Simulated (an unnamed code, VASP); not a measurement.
## In2SbN in VASP and in the unnamed code

```
In Sb N
1.0
     3.68169    0.00000    0.00000
     0.00000    3.68169    0.00000
     0.00000    0.00000    7.17336
In Sb N
2 1 1
Direct
  0.00000 0.50000 0.32820
  0.50000 0.00000 0.67180
  0.00000 0.00000 0.00000
  0.50000 0.50000 0.50000
```

Change from the starting cell: species swapped into the AlInSb2 type (P-4m2, No. 115).

Alike in both runs: task relaxation of cell and atoms; functional PBE; k mesh 6 × 6 × 4; occupations gaussian, width 0.1 eV; no spin polarisation.

```csv
,VASP,unnamed code
version,VASP 6.6.1,unnamed code
potentials or method,"VASP PAW PBE potentials, release 64 (In_d, Sb, N)","scalar-relativistic, plane waves, PAW"
plane-wave cutoff (eV),600,420
valence electrons in the cell,36,46
```

|  | VASP | unnamed code | unnamed code less VASP |
| --- | --- | --- | --- |
| gap on the k mesh at the Fermi level, each at its own relaxed structure (eV) | none | none | - |
| relaxed volume (Å³/atom) | 24.72 | 24.65 | -0.069 |
| relaxed length of the cell vector where the two differ most in proportion (Å) | 6.643 | 6.617 | -0.0266 |

A gap of «none» marks a metal or a gap that the smearing closes. VASP's potentials hold 36 valence electrons a cell and the unnamed code's 46, so a difference there can come from the potentials and not from the codes.

Spin-orbit coupling is off throughout.

Time and hardware:

- unnamed code: 120 s of wall time on 1 thread of an Intel Xeon at 2.5 GHz (Skylake/Cascade Lake), started by `dft run input.yaml --threads 1 --pin off --max-ram 2560MiB --backend cpu --events-out ev --progress --plain --runs-dir out`.

Each time is that of a single run on a host shared with other jobs, which can slow it. The unnamed code's time covers its whole relaxation, of 7 steps. The unnamed code was a development build.
